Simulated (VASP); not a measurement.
A run of VASP 6.6.1 is set up as follows.

The input INCAR:

```
SYSTEM = Al3Co2Ru
ALGO = Fast
EDIFF = 1E-6
ENCUT = 520
GGA = PE
ISIF = 2
ISMEAR = 0
LASPH = .True.
LCHARG = .True.
LELF = .True.
LREAL = .False.
LVHAR = .True.
LWAVE = .False.
NBANDS = 30
NELM = 80
PREC = Accurate
SIGMA = 0.1
```

The input KPOINTS:

```
k-points
0
Gamma
  12 12 8
  0 0 0
```

Contents of POSCAR:

```
Al3Co2Ru
1.0
    4.2441355816      0.0000000000      0.0000000000
   -2.1220677908      3.6755292308      0.0000000000
    0.0000000000      0.0000000000      5.2052964258
Al Co Ru
3 2 1
Direct
    0.3333333333      0.6666666667      0.3271405275
    0.6666666667      0.3333333333      0.6728594725
    0.0000000000      0.0000000000      0.0000000000
    0.3333333333      0.6666666667      0.8366689898
    0.6666666667      0.3333333333      0.1633310102
    0.0000000000      0.0000000000      0.5000000000
```

Potentials or basis: VASP PAW PBE potentials, release 64 (Al, Co, Ru_pv).

Run with:

```bash
$ cat potpaw_PBE.64/Al/POTCAR potpaw_PBE.64/Co/POTCAR potpaw_PBE.64/Ru_pv/POTCAR > POTCAR
$ mpirun -np 1 vasp_std > vasp.out
```

(1) What does it give for the band gap on the k mesh?

(2) Predict the largest force.

(3) What does it give for the pressure?

Results:

(1) zero (an odd number of electrons rules out a gap without spin polarisation).

(2) 0.004 eV/Å.

(3) -14.4 GPa.

Caveat: the cell stands under tension; the run has no spin polarisation.

Cost: the PBE single point behind this (6 atoms in its input) took 5.3 min (wall time) on one MPI rank of Intel Xeon Platinum 8559C (Emerald Rapids). The host was shared, so the time is rough.
